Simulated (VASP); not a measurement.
# Zn2CdSeS2 (P4/mmm) in VASP: single point with PBE

Aim: the single point of Zn2CdSeS2 with PBE.

Program: VASP 6.6.1. These are calculated values, not measurements. Logs are shortened: lines on timing, memory, paths and dates and some standing lists are left out, and cuts for length are marked.

### Step 1. The cell of the first run

It takes space group P4/mmm (No. 123, tetragonal). Conventional cell: a = 4.836 Å, b = 4.836 Å, c = 5.555 Å, α = 90.00°, β = 90.00°, γ = 90.00°. Zn (site symmetry mmm) has 2 Se at 2.42 Å and 4 S at 2.80 Å within 3.2 Å. Cd (site symmetry 4/mmm) has 2 Se at 2.78 Å and 8 S at 3.68 Å and 8 Zn at 3.68 Å within 3.7 Å. Within 3.2 Å of Se (site symmetry 4/mmm) lie 4 Zn at 2.42 Å and 2 Cd at 2.78 Å. S (site symmetry 4mm) has 2 S at 2.72 to 2.84 Å and 4 Zn at 2.80 Å and 4 Cd at 3.68 Å and 4 Se at 3.70 Å within 3.8 Å.

The cell was generated, and may not be a known phase.

### Step 2. Single point, PBE

The input, INCAR:

```
SYSTEM = Zn2CdSeS2
PREC = Accurate
ENCUT = 500
EDIFF = 1E-6
ISMEAR = 0
SIGMA = 0.15
LREAL = .FALSE.
LASPH = .TRUE.
NELM = 120
ALGO = Normal
ISIF = 2
LWAVE = .FALSE.
LCHARG = .FALSE.
GGA = PE
NBANDS = 36
GGA_COMPAT = .FALSE.
```

The input, KPOINTS:

```
regular mesh
0
G
  3 3 2
  0 0 0
```

The input, POSCAR:

```
Zn2CdSeS2
1.0
    4.8362959149      0.0000000000      0.0000000000
    0.0000000000      4.8362959149      0.0000000000
    0.0000000000      0.0000000000      5.5552029547
Zn Cd Se S
2 1 1 2
Direct
    0.0000000000      0.5000000000      0.0000000000
    0.5000000000      0.0000000000      0.0000000000
    0.0000000000      0.0000000000      0.5000000000
    0.0000000000      0.0000000000      0.0000000000
    0.5000000000      0.5000000000      0.2555308457
    0.5000000000      0.5000000000      0.7444691543
```

Potentials or basis: VASP PAW PBE potentials, release 64 (Zn, Cd, Se, S).

Command:

```
$ cat potpaw_PBE.64/Zn/POTCAR potpaw_PBE.64/Cd/POTCAR potpaw_PBE.64/Se/POTCAR potpaw_PBE.64/S/POTCAR > POTCAR
$ mpirun -np 1 vasp_std > vasp.out
```

OUTCAR:

```text
SYSTEM = Zn2CdSeS2
   PREC = Accurate
   ENCUT = 500
   EDIFF = 1E-6
   ISMEAR = 0
   LREAL = .FALSE.
   LASPH = .TRUE.
   NELM = 120
   ISIF = 2
   GGA = PE

 ion  position               nearest neighbor table
   1  0.000  0.500  0.000-   4 2.42   4 2.42   6 2.80   5 2.80   5 2.80   6 2.80
   2  0.500  0.000  0.000-   4 2.42   4 2.42   6 2.80   5 2.80   6 2.80   5 2.80
   3  0.000  0.000  0.500-   4 2.78   4 2.78
   4  0.000  0.000  0.000-   1 2.42   2 2.42   1 2.42   2 2.42   3 2.78   3 2.78
   5  0.500  0.500  0.256-   6 2.72   2 2.80   1 2.80   2 2.80   1 2.80
   6  0.500  0.500  0.744-   5 2.72   2 2.80   1 2.80   2 2.80   1 2.80

  LATTYP: Found a simple tetragonal cell.
 ALAT       =     4.8362959149
 C/A-ratio  =     1.1486482739

  Lattice vectors:

 A1 = (   4.8362959149,   0.0000000000,   0.0000000000)
 A2 = (   0.0000000000,   4.8362959149,   0.0000000000)
 A3 = (   0.0000000000,   0.0000000000,   5.5552029547)

Analysis of symmetry for initial positions (statically):
=====================================================================
 Subroutine PRICEL returns:
 Original cell was already a primitive cell.

 Routine SETGRP: Setting up the symmetry group for a
 simple tetragonal supercell.

 Subroutine GETGRP returns: Found 16 space group operations
 (whereof 16 operations were pure point group operations)
 out of a pool of 16 trial point group operations.

The static configuration has the point symmetry D_4h.

Analysis of symmetry for dynamics (positions and initial velocities):
=====================================================================
 Subroutine PRICEL returns:
 Original cell was already a primitive cell.

 Routine SETGRP: Setting up the symmetry group for a
 simple tetragonal supercell.

 Subroutine GETGRP returns: Found 16 space group operations
 (whereof 16 operations were pure point group operations)
 out of a pool of 16 trial point group operations.

The dynamic configuration has the point symmetry D_4h.

 Subroutine INISYM returns: Found 16 space group operations
 (whereof 16 operations are pure point group operations),
 and found     1 'primitive' translations

----------------------------------------------------------------------------------------

                                     Primitive cell

  volume of cell :     129.9349

  direct lattice vectors                    reciprocal lattice vectors
     4.836295915  0.000000000  0.000000000     0.206769813  0.000000000  0.000000000
     0.000000000  4.836295915  0.000000000     0.000000000  0.206769813  0.000000000
[... 80 lines left out ...]
   ISIF   =      2    stress and relaxation
   ISYM   =      2    0-nonsym 1-usesym 2-fastsym
   POTIM  = 0.5000    time-step for ionic-motion
   TEBEG  =    0.0;   TEEND  =   0.0 temperature during run
   PSTRESS=    0.0 pullay stress
   NELECT =      54.0000    total number of electrons
   NUPDOWN=      -1.0000    fix difference up-down
   EMIN   =  10.00;   EMAX   =-10.00  energy-range for DOS
   EFERMI =   0.00;   METHOD = LEGACY
   ISMEAR =     0;   SIGMA  =   0.15  broadening in eV -4-tet -1-fermi 0-gaus
   EFERMI_NEDOS =   21; number of points for ismear=-14 and -15
   IALGO  =     38    algorithm
   IMIX   =      4    mixing-type and parameters
     AMIX     =   0.40;   BMIX     =  1.00
     AMIX_MAG =   1.60;   BMIX_MAG =  1.00
  volume/ion in A,a.u.               =      21.66       146.14
  Fermi-wavevector in a.u.,A,eV,Ry     =   1.221699  2.308676 20.307352  1.492548
  Thomas-Fermi vector in A             =   2.356872
   LORBIT       =      0    0 simple, 1 ext, 2 COOP (PROOUT), +10 PAW based schemes
   GGA     = PE    functional components
   LHFCALC =     F    Hartree Fock is set to
   AEXX    =    0.0000 exact exchange contribution
   IVDW    =     0    specifies the selected vdW correction
   LEPSILON=     F    determine dielectric tensor
   LRPA    =     F    only Hartree local field effects (RPA)
 non-spin polarized calculation
 Gauss-broadening in eV      SIGMA  =   0.15
  energy-cutoff  :      500.00
  volume of cell :      129.93
 maximum number of plane-waves:      3328
 NGX is ok and might be reduce to    36

 number of electron      54.0000053 magnetization

 Free energy of the ion-electron system (eV)
  ---------------------------------------------------
  ext. energy  EPLUGINS =         0.00000000
  ---------------------------------------------------
  free energy    TOTEN  =       -15.12700619 eV

  energy without entropy =      -15.09505662  energy(sigma->0) =      -15.11103140

 E-fermi :   2.1524     XC(G=0):  -9.7546

 val. band max:        2.0972097524   @ k =   0.3333   0.0000   0.0000
 cond. band min:       3.7233130942   @ k =   0.3333   0.0000   0.0000
 fundamental gap:      1.6261033418
 Fermi energy:         2.1523708602

 k-point     1 :       0.0000    0.0000    0.0000
  band No.  band energies     occupation
      1     -11.9950      2.00000
      2      -9.9187      2.00000
      3      -7.9486      2.00000
      4      -5.4383      2.00000
      5      -5.4383      2.00000
      6      -5.3762      2.00000
[... 223 lines left out ...]
     35       9.4684      0.00000
     36       9.7774      0.00000

------------------------ aborting loop because EDIFF is reached ----------------------------------------

  FORCE on cell =-STRESS in cart. coord.  units (eV):
  Direction    XX          YY          ZZ          XY          YZ          ZX
  --------------------------------------------------------------------------------------
  -------------------------------------------------------------------------------------
  Total        0.1434840      0.1434840      0.1420254      0.0000000      0.0000000     -0.0000000
  in kB        1.7692465      1.7692465      1.7512617      0.0000000      0.0000000     -0.0000000
  external PRESSURE =       1.7632516 kB  Pullay stress =       0.0000000 kB

 VOLUME and BASIS-vectors are now :
 -----------------------------------------------------------------------------
  energy-cutoff  :      500.00
  volume of cell :      129.93
      direct lattice vectors                 reciprocal lattice vectors
     4.836295915  0.000000000  0.000000000     0.206769813  0.000000000  0.000000000
     0.000000000  4.836295915  0.000000000     0.000000000  0.206769813  0.000000000
     0.000000000  0.000000000  5.555202955     0.000000000  0.000000000  0.180011425

 POSITION                                       TOTAL-FORCE (eV/Angst)
 -----------------------------------------------------------------------------------
      0.00000      2.41815      0.00000         0.000000      0.000000      0.000000
      2.41815      0.00000      0.00000         0.000000      0.000000      0.000000
      0.00000      0.00000      2.77760         0.000000      0.000000      0.000000
      0.00000      0.00000      0.00000         0.000000      0.000000      0.000000
      2.41815      2.41815      1.41953        -0.000000      0.000000     -0.070251
      2.41815      2.41815      4.13568         0.000000     -0.000000      0.070251
 -----------------------------------------------------------------------------------
    total drift:                                0.000000     -0.000000     -0.000000

  FREE ENERGIE OF THE ION-ELECTRON SYSTEM (eV)
  ---------------------------------------------------
  free  energy   TOTEN  =       -15.1270061910 eV

  energy  without entropy=      -15.0950566189  energy(sigma->0) =      -15.11103140
```

OSZICAR:

```text
N       E                     dE             d eps       ncg     rms          rms(c)
DAV:   1     0.401892685254E+03    0.40189E+03   -0.24432E+04   432   0.161E+03
DAV:   2     0.244760746899E+02   -0.37742E+03   -0.36337E+03   440   0.378E+02
DAV:   3    -0.156126477673E+02   -0.40089E+02   -0.39371E+02   504   0.120E+02
DAV:   4    -0.167459727277E+02   -0.11333E+01   -0.11291E+01   488   0.197E+01
DAV:   5    -0.167615475862E+02   -0.15575E-01   -0.15570E-01   500   0.236E+00    0.103E+01
DAV:   6    -0.151654997900E+02    0.15960E+01   -0.29152E+00   564   0.287E+01    0.796E+00
DAV:   7    -0.151499207725E+02    0.15579E-01   -0.12629E+00   488   0.675E+00    0.344E+00
DAV:   8    -0.151332217439E+02    0.16699E-01   -0.15245E-01   520   0.296E+00    0.111E+00
DAV:   9    -0.151265199873E+02    0.67018E-02   -0.24397E-02   508   0.125E+00    0.279E-01
DAV:  10    -0.151268547830E+02   -0.33480E-03   -0.32678E-03   480   0.322E-01    0.163E-01
DAV:  11    -0.151269998060E+02   -0.14502E-03   -0.37051E-04   520   0.142E-01    0.473E-02
DAV:  12    -0.151270052620E+02   -0.54559E-05   -0.14760E-04   536   0.978E-02    0.205E-02
DAV:  13    -0.151270056566E+02   -0.39461E-06   -0.27488E-05   488   0.451E-02    0.480E-03
DAV:  14    -0.151270061910E+02   -0.53441E-06   -0.40433E-06   432   0.116E-02
   1 F= -.15127006E+02 E0= -.15111031E+02  d E =-.319496E-01
```

Wall time 33 s (1 thread of Intel Xeon 8481C, shared host); peak memory 0.24 GiB.

What came out:

| Property | Result |
| --- | --- |
| Free energy | -15.1270 eV |
| Pressure | 0.2 GPa |
| Largest force | 0.070 eV/Å |
| Band gap on the k mesh | zero (bands 27 and 28 overlap by 0.68 eV) |

Forces on the atoms (eV/Å):
```
Zn   0.000  0.000  0.000
Zn   0.000  0.000  0.000
Cd   0.000  0.000  0.000
Se   0.000  0.000  0.000
S    0.000  0.000 -0.070
S    0.000  0.000  0.070
```

Levels at points of the mesh, in eV from the Fermi level:
```tsv
k point	band 25	band 26	band 27	band 28	band 29	band 30
(0.00, 0.00, 0.00)	-0.91	-0.83	-0.08	-0.08	1.85	3.21
(0.00, 0.00, 0.50)	-1.04	-0.98	-0.98	-0.74	1.67	2.62
```

Caveat: the k points lie up to 0.57 Å⁻¹ apart, too coarse for converged energies and pressures of a metal; semilocal functionals underestimate gaps, and a narrow one can read as zero.

The gap in the log of VASP goes by the Fermi energy; the results here count the filled bands.